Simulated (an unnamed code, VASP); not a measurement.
One calculation of I, two programs

The input POSCAR:

```
I
1.0
    3.8714391430     -2.3224371883      0.0000000000
    3.8714391430      2.3224371883      0.0000000000
    0.0000000000      0.0000000000      9.8640677120
I
4
Direct
    0.8452745256      0.1547254744      0.8800124193
    0.3452745256      0.6547254744      0.6199875807
    0.1547254744      0.8452745256      0.1199875807
    0.6547254744      0.3452745256      0.3800124193
```

Contents of INCAR.step1:

```
ALGO     = Normal         # electronic algorithm
EDIFF    = 1E-4           # SCF threshold, eV
ENCUT    = 520            # plane-wave cutoff, eV
GGA      = PE             # functional
ISMEAR   = 0              # smearing method
LASPH    = T              # aspherical terms in the spheres
LCHARG   = F              # write CHGCAR
LREAL    = F              # projectors in reciprocal space
LWAVE    = T              # write WAVECAR
NBANDS   = 22             # bands
NELM     = 60             # most SCF steps
PREC     = Accurate       # precision mode
SIGMA    = 0.01           # smearing width, eV
```

The input INCAR.step2:

```
ALGO     = Normal         # electronic algorithm
EDIFF    = 1E-6           # SCF threshold, eV
ENCUT    = 520            # plane-wave cutoff, eV
ISIF     = 2              # what is computed and relaxed
ISMEAR   = 0              # smearing method
ISTART   = 1            
LASPH    = T              # aspherical terms in the spheres
LCHARG   = T              # write CHGCAR
LELF     = T              # ELF
LMIXTAU  = T            
LREAL    = F              # projectors in reciprocal space
LVHAR    = T            
LWAVE    = F              # write WAVECAR
METAGGA  = R2SCAN         # meta-GGA
NBANDS   = 22             # bands
NELM     = 60             # most SCF steps
PREC     = Accurate       # precision mode
SIGMA    = 0.01           # smearing width, eV
```

KPOINTS

```
k-points
0
Gamma
  6 6 2
```

Input for the unnamed code:

```yaml
crystal:
  lattice:
    - [3.871439143, -2.3224371883, 0.0]
    - [3.871439143, 2.3224371883, 0.0]
    - [0.0, 0.0, 9.864067712]
  atoms:
    - { symbol: I, position: [0.8452745256, 0.1547254744, 0.8800124193] }
    - { symbol: I, position: [0.3452745256, 0.6547254744, 0.6199875807] }
    - { symbol: I, position: [0.1547254744, 0.8452745256, 0.1199875807] }
    - { symbol: I, position: [0.6547254744, 0.3452745256, 0.3800124193] }
kpoints:
  mp_grid: { grid: [6, 6, 2] }
hamiltonian:
  xc: r2scan
scf:
  occupations: { method: fixed }
  n_extra_bands: 5
output:
  forces: true
  stress: true
  eigenvalues: true
```

Alike in both runs: task single point; functional r2SCAN; k mesh 6 × 6 × 2; no spin polarisation.

|  | VASP | unnamed code |
| --- | --- | --- |
| version | VASP 6.6.1 | unnamed code |
| potentials or method | VASP PAW PBE potentials, release 64 (I) | plane waves, PAW |
| plane-wave cutoff (eV) | 520 | 500 |
| occupations | gaussian, width 0.01 eV | fixed |
| valence electrons in the cell | 28 | 68 |

|  | VASP | unnamed code | unnamed code less VASP |
| --- | --- | --- | --- |
| gap on the k mesh at the Fermi level (eV) | 1.23 | 1.25 | +0.011 |
| pressure (GPa) | -0.1 | 0.0 | +0.05 |

VASP's potentials were made for PBE, not for r2SCAN. VASP's potentials hold 28 valence electrons a cell and the unnamed code's 68, so a difference there can come from the potentials and not from the codes.

Neither program's run includes spin-orbit coupling.

Run times:

|  | unnamed code | VASP |
| --- | --- | --- |
| wall time | 20 s | not given |
| run on | 2 threads | 1 core |
| processor | Arm Neoverse N1 | Intel Xeon 8259CL |
| launch command | `dft run input.yaml --threads 2 --pin off --max-ram 3686MiB --backend cpu --events-out ev --progress --plain --runs-dir out` | `mpirun -np 1 vasp_std > vasp.out` |

Each run was timed once on a host shared with other jobs, which can slow it. A run may also have computed things that aren't shown. The unnamed code was a development build.
